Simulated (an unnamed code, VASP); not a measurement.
**Two plane-wave programs on Co**

File POSCAR:

```
Co
1.0
    0.0000000000      1.7756810699      1.7756810699
    1.7756810699      0.0000000000      1.7756810699
    1.7756810699      1.7756810699      0.0000000000
Co
1
Direct
    0.0000000000      0.0000000000      0.0000000000
```

The input INCAR.step1:

```
ALGO = Normal
EDIFF = 1E-5
ENCUT = 520
GGA = PE
ISIF = 2
ISMEAR = 0
ISPIN = 2
KPAR = 4
LASPH = T
LCHARG = F
LMAXMIX = 4
LORBIT = 11
LREAL = F
LWAVE = T
MAGMOM = 2.2
NBANDS = 14
NELM = 150
PREC = Accurate
SIGMA = 0.05
```

INCAR.step2

```
ALGO = Normal
EDIFF = 1E-6
ENCUT = 520
GGA = PE
HFSCREEN = 0.2079
ISIF = 2
ISMEAR = 0
ISPIN = 2
ISTART = 1
KPAR = 4
LASPH = T
LCHARG = F
LHFCALC = T
LMAXMIX = 4
LORBIT = 11
LREAL = F
LWAVE = F
MAGMOM = 2.2
NBANDS = 14
NELM = 150
PREC = Accurate
PRECFOCK = Normal
SIGMA = 0.05
```

File KPOINTS:

```
k-points
0
Gamma
  10 10 10
```

Input for the unnamed code:

```yaml
crystal:
  lattice:
    - [0.0, 1.7756810699, 1.7756810699]
    - [1.7756810699, 0.0, 1.7756810699]
    - [1.7756810699, 1.7756810699, 0.0]
  atoms:
    - { symbol: Co, position: [0.0, 0.0, 0.0], spin: 2.2 }
basis:
  ecutwfc: 600
  ecutrho_ratio: 5
kpoints:
  mp_grid: { grid: [10, 10, 10] }
  band_path:
    path:
      - [[0.0, 0.0, 0.0], [0.5, 0.0, 0.5], [0.625, 0.25, 0.625]]
      - [[0.375, 0.375, 0.75], [0.0, 0.0, 0.0], [0.5, 0.5, 0.5], [0.5, 0.25, 0.75], [0.5, 0.0, 0.5]]
    npoints: 4
hamiltonian:
  xc: hse06
scf:
  occupations: { method: gaussian, width: 0.05 }
  n_extra_bands: 8
output:
  forces: true
  stress: true
  eigenvalues: true
  populations: true
  dos: { projected: true, de: 0.02 }
  bader: false
magnetization:
  spin_polarized: true
checkpoint:
  read: start.run
  write: ck
  compress: false
  write_wavefunctions: false
  write_every: 100000
```

Alike in both runs: task single point; functional HSE06; k mesh 10 × 10 × 10; occupations gaussian, width 0.05 eV; collinear spin.

```csv
,VASP,unnamed code
version,VASP 6.6.1,unnamed code
potentials or method,"VASP PAW PBE potentials, release 64 (Co)","scalar-relativistic, plane waves, PAW"
plane-wave cutoff (eV),520,600
valence electrons in the cell,9,17
```

The unnamed code gave:

```
gap on the k mesh at the Fermi level (eV)                     : none
pressure (GPa)                                                : 0.0
net moment per atom (μB)                                      : 1.83
size of the moment on the site where the two differ most (μB) : 2.00
```

Q: Which values does VASP return?

A: gap on the k mesh at the Fermi level (eV): none; pressure (GPa): -0.6; net moment per atom (μB): 1.78; size of the moment on the site where the two differ most (μB): 1.85.

Site moments also hang on the region over which each program counts them. A gap of «none» marks a metal or a gap that the smearing closes. The functional is the same, so the differences come from potentials, cutoffs and numerics. VASP's potentials hold 9 valence electrons a cell and the unnamed code's 17, so a difference there can come from the potentials and not from the codes. The unnamed code's warnings: filled band counts differ across k points, stability check not made, stress exchange threshold loose, stress scf threshold loose.
